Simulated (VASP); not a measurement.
**AgI: single point with PBE**

AgI:

```xyz
32
Lattice="9.3698 0.0000 -6.6339 0.0000 9.3698 6.6339 0.0000 -9.3698 6.6339" Properties=species:S:1:pos:R:3 pbc="T T T"
Ag    4.6849    2.3424   -1.6585
Ag    7.0273   -4.6849    1.6585
Ag    0.0000   -2.3424    4.9754
Ag    2.3424    0.0000    1.6585
Ag    2.3424    4.6849    1.6585
Ag    4.6849   -2.3424    4.9754
Ag    7.0273    0.0000    1.6585
Ag    0.0000    2.3424    4.9754
Ag    0.0000    7.0273    4.9754
Ag    2.3424    0.0000    8.2923
Ag    4.6849    2.3424    4.9754
Ag    7.0273    4.6849    1.6585
Ag    7.0273    0.0000   -4.9754
Ag    0.0000   -7.0273    4.9754
Ag    2.3424   -4.6849    1.6585
Ag    4.6849   -2.3424   -1.6585
I     4.6849    4.6849    0.0000
I     7.0273   -2.3424    3.3169
I     0.0000    0.0000    6.6339
I     2.3424    2.3424    3.3169
I     2.3424    7.0273    3.3169
I     4.6849    0.0000    6.6339
I     7.0273    2.3424    3.3169
I     0.0000    4.6849    6.6339
I     0.0000    0.0000    0.0000
I     2.3424   -7.0273    3.3169
I     4.6849   -4.6849    0.0000
I     7.0273   -2.3424   -3.3169
I     7.0273    2.3424   -3.3169
I     0.0000   -4.6849    6.6339
I     2.3424   -2.3424    3.3169
I     4.6849    0.0000    0.0000
```

| Property | Result |
| --- | --- |
| Program | VASP 6.6.1 |
| Task | single point |
| Functional | PBE |
| Potentials or basis | VASP PAW PBE potentials, release 64 (Ag, I) |
| Cutoff | 520 eV |
| k mesh | 2 × 2 × 2, shifted |
| Occupations | gaussian, width 0.01 eV |
| Spin | no spin polarisation |

```
Pressure               : -0.1 GPa
Band gap on the k mesh : 2.40 eV
```

Levels at points of the mesh, in eV from the valence-band top:
| k point | band 141 | band 142 | band 143 | band 144 | band 145 | band 146 | band 147 | band 148 |
| --- | --- | --- | --- | --- | --- | --- | --- | --- |
| (0.25, 0.25, 0.25) | -0.07 | -0.07 | -0.07 | -0.07 | 2.83 | 2.83 | 2.83 | 2.83 |

Wall time 2.6 min on 1 × NVIDIA H100 80GB with 1 thread of Intel(R) Xeon(R) Platinum 8481C CPU @ 2.70GHz (Sapphire Rapids) (shared host), peak memory 2 GiB.

Caveat: spin-orbit coupling is left out, which moves the levels of the heavy elements; a shifted mesh leaves out Γ, where band edges can lie. A k mesh can miss the band edges.
